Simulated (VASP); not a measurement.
# MgSbC2O6 (R-3) in VASP: further runs

The runs below take MgSbC2O6 through single point, with PBE.

Everything below comes from runs of VASP 6.6.1. Logs are shortened: lines on timing, memory, paths and dates and some standing lists are left out, and cuts for length are marked.

**1. The cell of the first run**

The structure is trigonal, space group R-3 (No. 148). The conventional cell has a = 4.797 Å, b = 4.797 Å, c = 15.706 Å, α = 90.00°, β = 90.00°, γ = 120.00°. Within 2.3 Å of Sb (site symmetry -3) lie 6 O at 1.73 Å. Within 2.9 Å of Mg (site symmetry -3) lie 6 O at 2.17 Å. C (site symmetry 3) has 9 O at 2.45 to 2.59 Å and 3 Mg at 3.02 Å and 3 Sb at 3.11 Å within 3.2 Å. O (site symmetry 1) has 1 Sb at 1.73 Å and 1 Mg at 2.17 Å and 4 O at 2.18 to 2.28 Å within 2.3 Å.

**2. Single point, PBE**

INCAR reads:

```
SYSTEM = MgSbC2O6
ALGO = Normal
EDIFF = 1E-6
ENCUT = 600
GGA = PE
GGA_COMPAT = .False.
ISIF = 2
ISMEAR = -1
LASPH = .True.
LCHARG = .True.
LELF = .True.
LREAL = .False.
LVHAR = .True.
LWAVE = .False.
NBANDS = 36
NELM = 120
PREC = Accurate
SIGMA = 0.1
```

KPOINTS reads:

```
k-points
0
Gamma
  5 5 5
  0 0 0
```

POSCAR reads:

```
MgSbC2O6
1.0
    2.3983950000      4.1541380000      0.0000000000
   -2.3983950000      4.1541380000      0.0000000000
    0.0000000000     -2.7694250000      5.2352680000
Sb Mg C O
1 1 2 6
Direct
    0.0000000000      0.0000000000      0.0000000000
    0.5000000000      0.5000000000      0.5000000000
    0.2435000000      0.2435000000      0.7305000000
    0.7565000000      0.7565000000      0.2695000000
    0.7618000000      0.7662000000      0.8367000000
    0.3087000000      0.7618000000      0.8367000000
    0.7662000000      0.3087000000      0.8367000000
    0.2382000000      0.2338000000      0.1633000000
    0.6913000000      0.2382000000      0.1633000000
    0.2338000000      0.6913000000      0.1633000000
```

Potentials or basis: VASP PAW PBE potentials, release 64 (Sb, Mg, C, O).

The run is started by

```sh
> cat potpaw_PBE.64/Sb/POTCAR potpaw_PBE.64/Mg/POTCAR potpaw_PBE.64/C/POTCAR potpaw_PBE.64/O/POTCAR > POTCAR
> mpirun -np 1 vasp_std > vasp.out
```

OUTCAR:

```text
SYSTEM = MgSbC2O6
   EDIFF = 1E-6
   ENCUT = 600
   GGA = PE
   ISIF = 2
   ISMEAR = -1
   LASPH = .True.
   LREAL = .False.
   NELM = 120
   PREC = Accurate

 ion  position               nearest neighbor table
   1  0.000  0.000  0.000-   5 1.73   8 1.73   7 1.73  10 1.73   9 1.73   6 1.73
   2  0.500  0.500  0.500-   5 2.17   8 2.17   6 2.17   9 2.17   7 2.17  10 2.17
   3  0.243  0.243  0.730-
   4  0.757  0.757  0.270-
   5  0.762  0.766  0.837-   1 1.73   2 2.17
   6  0.309  0.762  0.837-   1 1.73   2 2.17
   7  0.766  0.309  0.837-   1 1.73   2 2.17
   8  0.238  0.234  0.163-   1 1.73   2 2.17
   9  0.691  0.238  0.163-   1 1.73   2 2.17
  10  0.234  0.691  0.163-   1 1.73   2 2.17

  LATTYP: Found a trigonal (rhomboedric) cell.
 ALAT       =     5.9226480311
 COS(alpha) =     0.6720258862

  Lattice vectors:

 A1 = (   2.3983950000,   1.3847130000,   5.2352680000)
 A2 = (  -2.3983950000,   1.3847130000,   5.2352680000)
 A3 = (   0.0000000000,  -2.7694250000,   5.2352680000)

Analysis of symmetry for initial positions (statically):
=====================================================================
 Subroutine PRICEL returns:
 Original cell was already a primitive cell.

 Routine SETGRP: Setting up the symmetry group for a
 trigonal (rhombohedral) supercell.

 Subroutine GETGRP returns: Found  6 space group operations
 (whereof  6 operations were pure point group operations)
 out of a pool of 12 trial point group operations.

The static configuration has the point symmetry S_6 .

Analysis of symmetry for dynamics (positions and initial velocities):
=====================================================================
 Subroutine PRICEL returns:
 Original cell was already a primitive cell.

 Routine SETGRP: Setting up the symmetry group for a
 trigonal (rhombohedral) supercell.

 Subroutine GETGRP returns: Found  6 space group operations
 (whereof  6 operations were pure point group operations)
 out of a pool of 12 trial point group operations.

The dynamic configuration has the point symmetry S_6 .

 Subroutine INISYM returns: Found  6 space group operations
 (whereof  6 operations are pure point group operations),
 and found     1 'primitive' translations

----------------------------------------------------------------------------------------

                                     Primitive cell

  volume of cell :     104.3207

  direct lattice vectors                    reciprocal lattice vectors
     2.398395000  4.154138000  0.000000000     0.208472749  0.120361914  0.063670722
    -2.398395000  4.154138000  0.000000000    -0.208472749  0.120361914  0.063670722
     0.000000000 -2.769425000  5.235268000     0.000000000  0.000000000  0.191012189

  length of vectors
     4.796786539  4.796786539  5.922646863     0.249001684  0.249001684  0.191012189

  position of ions in fractional coordinates (direct lattice)
     0.000000000  0.000000000  0.000000000
     0.500000000  0.500000000  0.500000000
     0.243500000  0.243500000  0.730500000
     0.756500000  0.756500000  0.269500000
     0.761800000  0.766200000  0.836700000
     0.308700000  0.761800000  0.836700000
     0.766200000  0.308700000  0.836700000
     0.238200000  0.233800000  0.163300000
     0.691300000  0.238200000  0.163300000
     0.233800000  0.691300000  0.163300000

  ion indices of the primitive-cell ions
   primitive index   ion index
                 1           1
                 2           2
                 3           3
                 4           4
                 5           5
                 6           6
                 7           7
                 8           8
                 9           9
                10          10

----------------------------------------------------------------------------------------

 KPOINTS: k-points

Automatic generation of k-mesh.
 Grid dimensions read from file:
 generate k-points for:    5    5    5

 Generating k-lattice:

  Cartesian coordinates                     Fractional coordinates (reciprocal lattice)
     0.041694550  0.024072383  0.012734144     0.200000000  0.000000000 -0.000000000
    -0.041694550  0.024072383  0.012734144     0.000000000  0.200000000 -0.000000000
     0.000000000  0.000000000  0.038202438     0.000000000  0.000000000  0.200000000

  Length of vectors
     0.049800337  0.049800337  0.038202438

  Shift w.r.t. Gamma in fractional coordinates (k-lattice)
     0.000000000  0.000000000  0.000000000

 Subroutine IBZKPT returns following result:
 ===========================================

 Found     23 irreducible k-points:

 Following reciprocal coordinates:
            Coordinates               Weight
  0.000000  0.000000  0.000000      1.000000
  0.200000  0.000000 -0.000000      6.000000
  0.400000 -0.000000 -0.000000      6.000000
  0.200000  0.200000 -0.000000      6.000000
  0.400000  0.200000  0.000000      6.000000
 -0.200000  0.200000 -0.200000      6.000000
[... 15 lines left out ...]
  0.000000  0.000000  0.400000      2.000000
  0.200000  0.000000  0.400000      6.000000
   k-points           NKPTS =     23   k-points in BZ     NKDIM =     23   number of bands    NBANDS=     36
   number of dos      NEDOS =    301   number of ions     NIONS =     10
   total plane-waves  NPLWV =  76800
   dimension x,y,z NGX =    40 NGY =   40 NGZ =   48
   dimension x,y,z NGXF=    80 NGYF=   80 NGZF=   96
   ions per type =               1   1   2   6
   NGX,Y,Z   is equivalent  to a cutoff of  13.86, 13.86, 13.47 a.u.
   NGXF,Y,Z  is equivalent  to a cutoff of  27.73, 27.73, 26.95 a.u.
 SYSTEM =  MgSbC2O6
   PREC   = accura    normal or accurate (medium, high low for compatibility)
   ISTART =      0    job   : 0-new  1-cont  2-samecut
   ICHARG =      2    charge: 1-file 2-atom 10-const
   ISPIN  =      1    spin polarized calculation?
   LNONCOLLINEAR =      F non collinear calculations
   LSORBIT =      F    spin-orbit coupling
   LASPH  =      T    aspherical Exc in radial PAW
   ENCUT  =  600.0 eV  44.10 Ry    6.64 a.u.   9.58  9.58 11.83*2*pi/ulx,y,z
   NELM   =    120;   NELMIN=  2; NELMDL= -5     # of ELM steps
   EDIFF  = 0.1E-05   stopping-criterion for ELM
   LREAL  =      F    real-space projection
   EDIFFG = 0.1E-04   stopping-criterion for IOM
   NSW    =      0    number of steps for IOM
   IBRION =     -1    ionic relax: 0-MD 1-quasi-New 2-CG
   NFREE  =      0    steps in history (QN), initial steepest desc. (CG)
   ISIF   =      2    stress and relaxation
   ISYM   =      2    0-nonsym 1-usesym 2-fastsym
   POTIM  = 0.5000    time-step for ionic-motion
   TEBEG  =    0.0;   TEEND  =   0.0 temperature during run
   PSTRESS=    0.0 pullay stress
   NELECT =      51.0000    total number of electrons
   NUPDOWN=      -1.0000    fix difference up-down
   EMIN   =  10.00;   EMAX   =-10.00  energy-range for DOS
   EFERMI =   0.00;   METHOD = LEGACY
   ISMEAR =    -1;   SIGMA  =   0.10  broadening in eV -4-tet -1-fermi 0-gaus
   EFERMI_NEDOS =   21; number of points for ismear=-14 and -15
   IALGO  =     38    algorithm
   IMIX   =      4    mixing-type and parameters
     AMIX     =   0.40;   BMIX     =  1.00
     AMIX_MAG =   1.60;   BMIX_MAG =  1.00
  volume/ion in A,a.u.               =      10.43        70.40
  Fermi-wavevector in a.u.,A,eV,Ry     =   1.289658  2.437101 22.629467  1.663219
  Thomas-Fermi vector in A             =   2.421538
   LORBIT       =      0    0 simple, 1 ext, 2 COOP (PROOUT), +10 PAW based schemes
   GGA     = PE    functional components
   LHFCALC =     F    Hartree Fock is set to
   AEXX    =    0.0000 exact exchange contribution
   IVDW    =     0    specifies the selected vdW correction
   LEPSILON=     F    determine dielectric tensor
   LRPA    =     F    only Hartree local field effects (RPA)
 non-spin polarized calculation
  energy-cutoff  :      600.00
  volume of cell :      104.32
 maximum number of plane-waves:      3519
 NGX is ok and might be reduce to    40

 number of electron      50.9999997 magnetization

 Free energy of the ion-electron system (eV)
  ---------------------------------------------------
  ext. energy  EPLUGINS =         0.00000000
  ---------------------------------------------------
  free energy    TOTEN  =       -36.92497942 eV

  energy without entropy =      -36.70376341  energy(sigma->0) =      -36.81437141

 E-fermi :   4.0225     XC(G=0): -10.7737

 val. band max:        4.0087733340   @ k =  -0.4000   0.2000   0.2000
 cond. band min:       4.0381367572   @ k =  -0.4000   0.4000   0.0000
 fundamental gap:      0.0293634232
 Fermi energy:         4.0224508264

 k-point     1 :       0.0000    0.0000    0.0000
  band No.  band energies     occupation
      1     -17.4714      2.00000
      2     -14.4175      2.00000
      3     -14.2323      2.00000
      4     -14.2323      2.00000
      5     -12.0667      2.00000
      6     -12.0667      2.00000
[... 28 lines left out ...]
     35      13.6485      0.00000
     36      14.0835      0.00000

 k-point     2 :       0.2000    0.0000   -0.0000
  band No.  band energies     occupation
      1     -17.3081      2.00000
      2     -14.5981      2.00000
      3     -14.2743      2.00000
      4     -14.2287      2.00000
      5     -12.3354      2.00000
      6     -12.0397      2.00000
[... 28 lines left out ...]
     35      13.7495      0.00000
     36      14.2656      0.00000
[... 778 lines left out ...]
     35      14.5414      0.00000
     36      14.6135      0.00000

 k-point    23 :       0.2000    0.0000    0.4000
  band No.  band energies     occupation
      1     -17.2753      2.00000
      2     -14.5995      2.00000
      3     -14.2993      2.00000
      4     -14.2740      2.00000
      5     -12.3514      2.00000
      6     -12.0459      2.00000
[... 28 lines left out ...]
     35      14.1675      0.00000
     36      14.4601      0.00000

------------------------ aborting loop because EDIFF is reached ----------------------------------------

  FORCE on cell =-STRESS in cart. coord.  units (eV):
  Direction    XX          YY          ZZ          XY          YZ          ZX
  --------------------------------------------------------------------------------------
  -------------------------------------------------------------------------------------
  Total       46.9123258     46.9122355     23.5558299     -0.0000006      0.0000015     -0.0000000
  in kB      720.4884166    720.4870303    361.7749124     -0.0000087      0.0000230     -0.0000000
  external PRESSURE =     600.9167864 kB  Pullay stress =       0.0000000 kB

 VOLUME and BASIS-vectors are now :
 -----------------------------------------------------------------------------
  energy-cutoff  :      600.00
  volume of cell :      104.32
      direct lattice vectors                 reciprocal lattice vectors
     2.398395000  4.154138000  0.000000000     0.208472749  0.120361914  0.063670722
    -2.398395000  4.154138000  0.000000000    -0.208472749  0.120361914  0.063670722
     0.000000000 -2.769425000  5.235268000     0.000000000  0.000000000  0.191012189

 POSITION                                       TOTAL-FORCE (eV/Angst)
 -----------------------------------------------------------------------------------
      0.00000      0.00000      0.00000        -0.000000      0.000000      0.000000
      0.00000      2.76943      2.61763         0.000000      0.000000      0.000000
      0.00000      0.00000      3.82436         0.000000      0.000000      1.365265
      0.00000      5.53885      1.41090         0.000000     -0.000000     -1.365265
     -0.01055      4.03034      4.38035        -0.184425     -7.488106     -7.889838
     -1.08671      2.12983      4.38035         6.577108      3.584335     -7.889838
      1.09727      2.14811      4.38035        -6.392683      3.903769     -7.889838
      0.01055      1.50851      0.85492         0.184425      7.488106      7.889838
      1.08671      3.40902      0.85492        -6.577108     -3.584335      7.889838
     -1.09727      3.39075      0.85492         6.392683     -3.903769      7.889838
 -----------------------------------------------------------------------------------
    total drift:                                0.000000     -0.000000      0.000000

  FREE ENERGIE OF THE ION-ELECTRON SYSTEM (eV)
  ---------------------------------------------------
  free  energy   TOTEN  =       -36.9249794191 eV

  energy  without entropy=      -36.7037634098  energy(sigma->0) =      -36.81437141
```

It took 3.8 min on 1 thread of Intel Xeon 8259CL, shared host; peak memory 0.33 GiB.

What came out:

* Free energy: -36.9250 eV
* Pressure: 60.1 GPa
* Largest force: 10.879 eV/Å
* Band gap on the k mesh: zero (an odd number of electrons rules out a gap without spin polarisation)

Forces in eV/Å, atoms in the order of the input:
```
Sb   0.000  0.000  0.000
Mg   0.000  0.000  0.000
C    0.000  0.000  1.365
C    0.000  0.000 -1.365
O   -0.184 -7.488 -7.890
O    6.577  3.584 -7.890
O   -6.393  3.904 -7.890
O    0.184  7.488  7.890
O   -6.577 -3.584  7.890
O    6.393 -3.904  7.890
```

Stress tensor (GPa, compression positive):
```
72.05  0.00  0.00
 0.00 72.05  0.00
 0.00  0.00 36.18
```

Caveat: the stress differs along the axes, from 36 to 72 GPa; spin-orbit coupling is left out, which moves the levels of the heavy elements; an odd number of electrons without spin polarisation forces a metal; a magnetic or distorted state may lie lower.

**3. Single point, PBE**

INCAR reads:

```
ALGO = Normal ; EDIFF = 1E-6
ENCUT = 600 ; GGA = PE
GGA_COMPAT = F ; ISIF = 2
ISMEAR = -1 ; LASPH = T
LCHARG = F ; LREAL = F
LWAVE = F ; NBANDS = 36
NELM = 120 ; PREC = Accurate
SIGMA = 0.1
```

KPOINTS reads:

```
k-points
0
Gamma
  5 5 5
```

POSCAR is that of step 2.

Potentials or basis: VASP PAW PBE potentials, release 64 (Sb, Mg, C, O).

The run is started by

```sh
> cat potpaw_PBE.64/Sb/POTCAR potpaw_PBE.64/Mg/POTCAR potpaw_PBE.64/C/POTCAR potpaw_PBE.64/O/POTCAR > POTCAR
> mpirun -np 1 vasp_std > vasp.out
```

Wall time 4 min (1 thread of Intel Xeon 8259CL, shared host); peak memory 0.33 GiB.

Results (log left out):

* Free energy: -36.9250 eV
* Pressure: 60.1 GPa
* Largest force: 10.879 eV/Å
* Band gap on the k mesh: zero (an odd number of electrons rules out a gap without spin polarisation)

Forces in eV/Å, atoms in the order of the input:
```
Sb   0.000  0.000  0.000
Mg   0.000  0.000  0.000
C    0.000  0.000  1.365
C    0.000  0.000 -1.365
O   -0.184 -7.488 -7.890
O    6.577  3.584 -7.890
O   -6.393  3.904 -7.890
O    0.184  7.488  7.890
O   -6.577 -3.584  7.890
O    6.393 -3.904  7.890
```

Stress tensor (GPa, compression positive):
```
72.05  0.00  0.00
 0.00 72.05  0.00
 0.00  0.00 36.18
```

Levels at points of the mesh, in eV from the Fermi level:
```
           k point  band 22  band 23  band 24  band 25  band 26  band 27  band 28  band 29  band 30  band 31
(0.00, 0.00, 0.00)    -0.98    -0.98     0.43     0.44     0.44     0.62     0.65     1.56     1.56     1.88
```

Caveat: the stress differs along the axes, from 36 to 72 GPa; spin-orbit coupling is left out, which moves the levels of the heavy elements; an odd number of electrons without spin polarisation forces a metal; a magnetic or distorted state may lie lower.

**4. Single point, PBE**

INCAR reads:

```
SYSTEM = MgSbC2O6
  PREC = Accurate
  ENCUT = 600
  EDIFF = 1E-6
  ISMEAR = -1
  SIGMA = 0.1
  LREAL = .FALSE.
  LASPH = .TRUE.
  NELM = 120
  ALGO = Normal
  ISIF = 2
  LWAVE = .FALSE.
  LCHARG = .TRUE.
  GGA = PE
  LELF = .TRUE.
  LVHAR = .TRUE.
  NBANDS = 36
  GGA_COMPAT = .FALSE.
```

KPOINTS reads:

```
Automatic mesh
0
G
  8 8 8
  0 0 0
```

POSCAR is that of step 3.

The run is started by

```sh
> cat potpaw_PBE.64/Sb/POTCAR potpaw_PBE.64/Mg/POTCAR potpaw_PBE.64/C/POTCAR potpaw_PBE.64/O/POTCAR > POTCAR
> mpirun -np 1 vasp_std > vasp.out
```

It took 12 min on 1 thread of Intel Xeon 8259CL, shared host; peak memory 0.53 GiB.

It converged, with:

* Free energy: -36.9487 eV
* Pressure: 59.8 GPa
* Largest force: 10.861 eV/Å
* Band gap on the k mesh: zero (an odd number of electrons rules out a gap without spin polarisation)

Forces in eV/Å, atoms in the order of the input:
```
Sb   0.000  0.000  0.000
Mg   0.000  0.000  0.000
C    0.000  0.000  1.330
C    0.000  0.000 -1.330
O   -0.184 -7.473 -7.880
O    6.564  3.577 -7.880
O   -6.380  3.896 -7.880
O    0.184  7.473  7.880
O   -6.564 -3.577  7.880
O    6.380 -3.896  7.880
```

Stress tensor (GPa, compression positive):
```
71.51  0.00  0.00
 0.00 71.51  0.00
 0.00  0.00 36.51
```

Levels at points of the mesh, in eV from the Fermi level:
```tsv
k point	band 23	band 24	band 25	band 26	band 27	band 28
(0.00, 0.00, 0.00)	-1.03	0.38	0.38	0.38	0.60	0.63
(0.50, 0.00, 0.00)	-1.32	-0.80	-0.43	0.15	0.23	0.45
(0.50, 0.50, 0.00)	-1.25	-0.83	-0.37	-0.17	0.30	0.36
(0.00, 0.00, 0.50)	-0.94	-0.91	0.34	0.34	0.34	0.39
```

Caveat: the stress differs along the axes, from 37 to 72 GPa; spin-orbit coupling is left out, which moves the levels of the heavy elements; an odd number of electrons without spin polarisation forces a metal; a magnetic or distorted state may lie lower.

The gap in the log of VASP goes by the Fermi energy; the results here count the filled bands.